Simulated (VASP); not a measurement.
# BeAl4Tl2 (P6mm) in VASP: single point with PBE

Aim: the single point of BeAl4Tl2 with PBE.

All numbers are computed with VASP 6.6.1; they aren't measurements. Logs are shortened: lines on timing, memory, paths and dates and some standing lists are left out, and cuts for length are marked.

## Step 1: The cell of the first run

The structure is hexagonal, space group P6mm (No. 183). The conventional cell has a = 5.302 Å, b = 5.302 Å, c = 6.009 Å, α = 90.00°, β = 90.00°, γ = 120.00°. Within 3.2 Å of Be (site symmetry 6mm) lie 7 Al at 2.40 to 2.73 Å. Al (site symmetry 2mm) has 6 Al at 2.65 to 3.18 Å and 2 Be at 2.73 Å and 4 Tl at 3.36 to 3.39 Å within 3.5 Å. Al (site symmetry 6mm) has 1 Be at 2.40 Å and 6 Al at 3.18 Å and 6 Tl at 3.31 Å within 3.4 Å. Tl (site symmetry 3m) has 3 Tl at 3.06 Å and 9 Al at 3.31 to 3.39 Å and 3 Be at 3.85 Å within 4.0 Å.

The cell was generated, and may not be a known phase.

## Step 2: Single point, PBE

File INCAR:

```
  PREC = Accurate
  ENCUT = 600
  EDIFF = 1E-6
  ISMEAR = 0
  SIGMA = 0.2
  LREAL = False
  LASPH = True
  NELM = 120
  ALGO = Normal
  ISIF = 2
  LWAVE = False
  LCHARG = True
  GGA = PE
  LELF = True
  LVHAR = True
  NBANDS = 29
  GGA_COMPAT = False
```

File KPOINTS:

```
regular mesh
0
Gamma
  4 4 3
```

File POSCAR:

```
BeAl4Tl2
1.0
    5.3018474699     -0.0000000031      0.0000000000
   -2.6509237323      4.5915345975      0.0000000000
    0.0000000000      0.0000000000      6.0087895357
Be Al Tl
1 4 2
Direct
    0.0000000000      0.0000000000      0.0572191571
    0.5000000000      0.0000000000      0.9490119780
    0.0000000000      0.5000000000      0.9490119780
    0.5000000000      0.5000000000      0.9490119780
    0.0000000000      0.0000000000      0.6578462730
    0.3333333333      0.6666666667      0.4460673230
    0.6666666667      0.3333333333      0.4460673230
```

Potentials or basis: VASP PAW PBE potentials, release 64 (Be, Al, Tl_d).

Launch:

```console
$ cat potpaw_PBE.64/Be/POTCAR potpaw_PBE.64/Al/POTCAR potpaw_PBE.64/Tl_d/POTCAR > POTCAR
$ mpirun -np 1 vasp_std > vasp.out
```

OUTCAR:

```text
PREC = Accurate
   ENCUT = 600
   EDIFF = 1E-6
   ISMEAR = 0
   LREAL = False
   LASPH = True
   NELM = 120
   ISIF = 2
   GGA = PE

 ion  position               nearest neighbor table
   1  0.000  0.000  0.057-   5 2.40   2 2.73   2 2.73   4 2.73   4 2.73   3 2.73   3 2.73
   2  0.500  0.000  0.949-   3 2.65   3 2.65   4 2.65   4 2.65   1 2.73   1 2.73   5 3.18   5 3.18
                             6 3.36   7 3.36   6 3.39   7 3.39
   3  0.000  0.500  0.949-   4 2.65   4 2.65   2 2.65   2 2.65   1 2.73   1 2.73   5 3.18   5 3.18
                             6 3.36   7 3.36   6 3.39   7 3.39
   4  0.500  0.500  0.949-   3 2.65   3 2.65   2 2.65   2 2.65   1 2.73   1 2.73   5 3.18   5 3.18
                             6 3.36   7 3.36   6 3.39   7 3.39
   5  0.000  0.000  0.658-   1 2.40   2 3.18   2 3.18   4 3.18   4 3.18   3 3.18   3 3.18   7 3.31
                             6 3.31   6 3.31   7 3.31   7 3.31   6 3.31
   6  0.333  0.667  0.446-   7 3.06   7 3.06   7 3.06   5 3.31   5 3.31   5 3.31   3 3.36   2 3.36
                             4 3.36   3 3.39   2 3.39   4 3.39
   7  0.667  0.333  0.446-   6 3.06   6 3.06   6 3.06   5 3.31   5 3.31   5 3.31   3 3.36   2 3.36
                             4 3.36   3 3.39   2 3.39   4 3.39

  LATTYP: Found a hexagonal cell.
 ALAT       =     5.3018474699
 C/A-ratio  =     1.1333388163

  Lattice vectors:

 A1 = (   5.3018474699,  -0.0000000031,   0.0000000000)
 A2 = (  -2.6509237323,   4.5915345975,   0.0000000000)
 A3 = (   0.0000000000,   0.0000000000,   6.0087895357)

Analysis of symmetry for initial positions (statically):
=====================================================================
 Subroutine PRICEL returns:
 Original cell was already a primitive cell.

 Routine SETGRP: Setting up the symmetry group for a
 hexagonal supercell.

 Subroutine GETGRP returns: Found 12 space group operations
 (whereof 12 operations were pure point group operations)
 out of a pool of 24 trial point group operations.

The static configuration has the point symmetry C_6v.

Analysis of symmetry for dynamics (positions and initial velocities):
=====================================================================
 Subroutine PRICEL returns:
 Original cell was already a primitive cell.

 Routine SETGRP: Setting up the symmetry group for a
 hexagonal supercell.

 Subroutine GETGRP returns: Found 12 space group operations
 (whereof 12 operations were pure point group operations)
 out of a pool of 24 trial point group operations.

The dynamic configuration has the point symmetry C_6v.

 Subroutine INISYM returns: Found 12 space group operations
 (whereof 12 operations are pure point group operations),
 and found     1 'primitive' translations

----------------------------------------------------------------------------------------

                                     Primitive cell

  volume of cell :     146.2757

  direct lattice vectors                    reciprocal lattice vectors
     5.301847470 -0.000000003  0.000000000     0.188613499  0.108896054  0.000000000
    -2.650923732  4.591534597  0.000000000     0.000000000  0.217792108  0.000000000
     0.000000000  0.000000000  6.008789536     0.000000000  0.000000000  0.166422870

  length of vectors
     5.301847470  5.301847470  6.008789536     0.217792108  0.217792108  0.166422870

  position of ions in fractional coordinates (direct lattice)
     0.000000000  0.000000000  0.057219157
     0.500000000  0.000000000  0.949011978
     0.000000000  0.500000000  0.949011978
     0.500000000  0.500000000  0.949011978
     0.000000000  0.000000000  0.657846273
     0.333333333  0.666666667  0.446067323
     0.666666667  0.333333333  0.446067323

  ion indices of the primitive-cell ions
   primitive index   ion index
                 1           1
                 2           2
                 3           3
                 4           4
                 5           5
                 6           6
                 7           7

----------------------------------------------------------------------------------------

 KPOINTS: regular mesh

Automatic generation of k-mesh.
 Grid dimensions read from file:
 generate k-points for:    4    4    3

 Generating k-lattice:

  Cartesian coordinates                     Fractional coordinates (reciprocal lattice)
     0.047153375  0.027224014  0.000000000     0.250000000  0.000000000  0.000000000
     0.000000000  0.054448027  0.000000000     0.000000000  0.250000000  0.000000000
     0.000000000  0.000000000  0.055474290     0.000000000  0.000000000  0.333333333

  Length of vectors
     0.054448027  0.054448027  0.055474290

  Shift w.r.t. Gamma in fractional coordinates (k-lattice)
     0.000000000  0.000000000  0.000000000

 Subroutine IBZKPT returns following result:
 ===========================================

 Found      8 irreducible k-points:

 Following reciprocal coordinates:
            Coordinates               Weight
  0.000000  0.000000  0.000000      1.000000
  0.250000  0.000000  0.000000      6.000000
  0.500000  0.000000  0.000000      3.000000
  0.250000  0.250000  0.000000      6.000000
  0.000000  0.000000  0.333333      2.000000
  0.250000  0.000000  0.333333     12.000000
  0.500000  0.000000  0.333333      6.000000
  0.250000  0.250000  0.333333     12.000000
   k-points           NKPTS =      8   k-points in BZ     NKDIM =      8   number of bands    NBANDS=     29
   number of dos      NEDOS =    301   number of ions     NIONS =      7
   total plane-waves  NPLWV =  84672
   dimension x,y,z NGX =    42 NGY =   42 NGZ =   48
   dimension x,y,z NGXF=    84 NGYF=   84 NGZF=   96
   ions per type =               1   4   2
   NGX,Y,Z   is equivalent  to a cutoff of  13.17, 13.17, 13.28 a.u.
   NGXF,Y,Z  is equivalent  to a cutoff of  26.34, 26.34, 26.56 a.u.
 SYSTEM =  unknown system
   PREC   = accura    normal or accurate (medium, high low for compatibility)
   ISTART =      0    job   : 0-new  1-cont  2-samecut
   ICHARG =      2    charge: 1-file 2-atom 10-const
   ISPIN  =      1    spin polarized calculation?
   LNONCOLLINEAR =      F non collinear calculations
   LSORBIT =      F    spin-orbit coupling
   LASPH  =      T    aspherical Exc in radial PAW
   ENCUT  =  600.0 eV  44.10 Ry    6.64 a.u.  10.59 10.59 12.00*2*pi/ulx,y,z
   NELM   =    120;   NELMIN=  2; NELMDL= -5     # of ELM steps
   EDIFF  = 0.1E-05   stopping-criterion for ELM
   LREAL  =      F    real-space projection
   EDIFFG = 0.1E-04   stopping-criterion for IOM
   NSW    =      0    number of steps for IOM
   IBRION =     -1    ionic relax: 0-MD 1-quasi-New 2-CG
   NFREE  =      0    steps in history (QN), initial steepest desc. (CG)
   ISIF   =      2    stress and relaxation
   ISYM   =      2    0-nonsym 1-usesym 2-fastsym
   POTIM  = 0.5000    time-step for ionic-motion
   TEBEG  =    0.0;   TEEND  =   0.0 temperature during run
   PSTRESS=    0.0 pullay stress
   NELECT =      40.0000    total number of electrons
   NUPDOWN=      -1.0000    fix difference up-down
   EMIN   =  10.00;   EMAX   =-10.00  energy-range for DOS
   EFERMI =   0.00;   METHOD = LEGACY
   ISMEAR =     0;   SIGMA  =   0.20  broadening in eV -4-tet -1-fermi 0-gaus
   EFERMI_NEDOS =   21; number of points for ismear=-14 and -15
   IALGO  =     38    algorithm
   IMIX   =      4    mixing-type and parameters
     AMIX     =   0.40;   BMIX     =  1.00
     AMIX_MAG =   1.60;   BMIX_MAG =  1.00
  volume/ion in A,a.u.               =      20.90       141.02
  Fermi-wavevector in a.u.,A,eV,Ry     =   1.062602  2.008027 15.362663  1.129124
  Thomas-Fermi vector in A             =   2.198059
   LORBIT       =      0    0 simple, 1 ext, 2 COOP (PROOUT), +10 PAW based schemes
   GGA     = PE    functional components
   LHFCALC =     F    Hartree Fock is set to
   AEXX    =    0.0000 exact exchange contribution
   IVDW    =     0    specifies the selected vdW correction
   LEPSILON=     F    determine dielectric tensor
   LRPA    =     F    only Hartree local field effects (RPA)
 non-spin polarized calculation
 Gauss-broadening in eV      SIGMA  =   0.20
  energy-cutoff  :      600.00
  volume of cell :      146.28
 maximum number of plane-waves:      4938
   NGX = 21   NGY = 21   NGZ = 25

 number of electron      40.0000002 magnetization

 Free energy of the ion-electron system (eV)
  ---------------------------------------------------
  ext. energy  EPLUGINS =         0.00000000
  ---------------------------------------------------
  free energy    TOTEN  =       -20.72685201 eV

  energy without entropy =      -20.67852930  energy(sigma->0) =      -20.70269066

 E-fermi :   6.1714     XC(G=0):  -9.7976

 val. band max:        6.0073745945   @ k =   0.2500   0.0000   0.0000
 cond. band min:       6.2705658191   @ k =   0.2500   0.0000   0.3333
 fundamental gap:      0.2631912246
 Fermi energy:         6.1714146647

 k-point     1 :       0.0000    0.0000    0.0000
  band No.  band energies     occupation
      1      -5.5221      2.00000
      2      -5.3841      2.00000
      3      -5.3841      2.00000
      4      -5.3353      2.00000
      5      -5.3353      2.00000
      6      -5.1343      2.00000
[... 21 lines left out ...]
     28       9.3560      0.00000
     29       9.3560      0.00000

 k-point     2 :       0.2500    0.0000    0.0000
  band No.  band energies     occupation
      1      -5.5637      2.00000
      2      -5.5238      2.00000
      3      -5.4551      2.00000
      4      -5.3577      2.00000
      5      -5.3121      2.00000
      6      -5.0534      2.00000
[... 21 lines left out ...]
     28      10.5402      0.00000
     29      11.6133      0.00000

 k-point     3 :       0.5000    0.0000    0.0000
  band No.  band energies     occupation
      1      -5.6485      2.00000
      2      -5.6046      2.00000
      3      -5.4311      2.00000
      4      -5.3778      2.00000
      5      -5.2844      2.00000
      6      -5.0812      2.00000
[... 126 lines left out ...]
      5      -5.2969      2.00000
      6      -5.0872      2.00000
[... 21 lines left out ...]
     28      10.2729      0.00000
     29      11.1797      0.00000

 k-point     8 :       0.2500    0.2500    0.3333
  band No.  band energies     occupation
      1      -5.7039      2.00000
      2      -5.5069      2.00000
      3      -5.4555      2.00000
      4      -5.4049      2.00000
      5      -5.2535      2.00000
      6      -5.1202      2.00000
[... 21 lines left out ...]
     28      10.7617      0.00000
     29      11.2716      0.00000

------------------------ aborting loop because EDIFF is reached ----------------------------------------

  FORCE on cell =-STRESS in cart. coord.  units (eV):
  Direction    XX          YY          ZZ          XY          YZ          ZX
  --------------------------------------------------------------------------------------
  -------------------------------------------------------------------------------------
  Total        0.1279192      0.1279192     -0.1667608     -0.0000000     -0.0000000      0.0000000
  in kB        1.4011168      1.4011168     -1.8265537     -0.0000000     -0.0000000      0.0000000
  external PRESSURE =       0.3252266 kB  Pullay stress =       0.0000000 kB

 VOLUME and BASIS-vectors are now :
 -----------------------------------------------------------------------------
  energy-cutoff  :      600.00
  volume of cell :      146.28
      direct lattice vectors                 reciprocal lattice vectors
     5.301847470 -0.000000003  0.000000000     0.188613499  0.108896054  0.000000000
    -2.650923732  4.591534597  0.000000000     0.000000000  0.217792108  0.000000000
     0.000000000  0.000000000  6.008789536     0.000000000  0.000000000  0.166422870

 POSITION                                       TOTAL-FORCE (eV/Angst)
 -----------------------------------------------------------------------------------
      0.00000      0.00000      0.34382        -0.000000     -0.000000     -0.002271
      2.65092     -0.00000      5.70241        -0.000000     -0.000000      0.004079
     -1.32546      2.29577      5.70241         0.000000     -0.000000      0.004079
      1.32546      2.29577      5.70241         0.000000     -0.000000      0.004079
      0.00000      0.00000      3.95286        -0.000000     -0.000000      0.003511
      0.00000      3.06102      2.68032        -0.000000     -0.000000     -0.006738
      2.65092      1.53051      2.68032         0.000000      0.000000     -0.006738
 -----------------------------------------------------------------------------------
    total drift:                                0.000000      0.000000      0.000433

  FREE ENERGIE OF THE ION-ELECTRON SYSTEM (eV)
  ---------------------------------------------------
  free  energy   TOTEN  =       -20.7268520068 eV

  energy  without entropy=      -20.6785293048  energy(sigma->0) =      -20.70269066
```

Run time: 40 s. Hardware: 1 thread of Intel Xeon 8481C, shared host; peak memory 0.29 GiB.

Results:

```
Free energy            : -20.7269 eV
Pressure               : 0.0 GPa
Largest force          : 0.007 eV/Å
Band gap on the k mesh : zero (bands 20 and 21 overlap by 1.16 eV)
```

Forces in eV/Å, atoms in the order of the input:
```
Be   0.000  0.000 -0.002
Al   0.000  0.000  0.004
Al   0.000  0.000  0.004
Al   0.000  0.000  0.004
Al   0.000  0.000  0.004
Tl   0.000  0.000 -0.007
Tl   0.000  0.000 -0.007
```

Levels at points of the mesh, in eV from the Fermi level:
| k point | band 16 | band 17 | band 18 | band 19 | band 20 | band 21 | band 22 | band 23 | band 24 | band 25 |
| --- | --- | --- | --- | --- | --- | --- | --- | --- | --- | --- |
| (0.00, 0.00, 0.00) | -2.79 | -2.33 | -2.16 | -2.16 | -0.99 | 0.79 | 1.61 | 1.61 | 1.75 | 1.75 |
| (0.50, 0.00, 0.00) | -3.99 | -2.82 | -2.24 | -0.86 | -0.43 | 0.43 | 1.46 | 1.52 | 2.28 | 2.77 |

Caveat: spin-orbit coupling is left out, which moves the levels of the heavy elements.

The gap in the log of VASP goes by the Fermi energy; the results here count the filled bands.